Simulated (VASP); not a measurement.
Input of a VASP 6.6.1 run:

Contents of INCAR:

```
PREC = Accurate
ENCUT = 520
EDIFF = 1E-7
ISMEAR = 0
SIGMA = 0.1
LREAL = False
LASPH = True
NELM = 100
ALGO = Fast
ISIF = 2
LWAVE = False
LCHARG = True
LELF = True
LVHAR = True
NBANDS = 12
```

KPOINTS

```
regular mesh
0
Gamma
  16 16 16
```

File POSCAR:

```
Hg
1.0
   -2.1594369752      2.1594369752      1.8804039069
    2.1594369752     -2.1594369752      1.8804039069
    2.1594369752      2.1594369752     -1.8804039069
Hg
1
Direct
    0.0000000000      0.0000000000      0.0000000000
```

Potentials or basis: VASP PAW LDA potentials, release 64 (Hg).

Launch:

```console
$ cat potpaw_LDA.64/Hg/POTCAR > POTCAR
$ mpirun -np 1 vasp_std > vasp.out
```

(1) Estimate the band gap on the k mesh.

(2) Estimate the pressure.

Results:

(1) zero (bands 6 and 7 overlap by 0.77 eV).

(2) -4.1 GPa.

Caveat: the cell differs from its parent crystal (strained); the cell stands under tension; spin-orbit coupling is left out, which moves the levels of the heavy elements.

Cost: the LDA single point behind this took 2.3 min (wall time) on one MPI rank of Intel Xeon Platinum 8259CL (Skylake/Cascade Lake). The host was shared with other jobs.
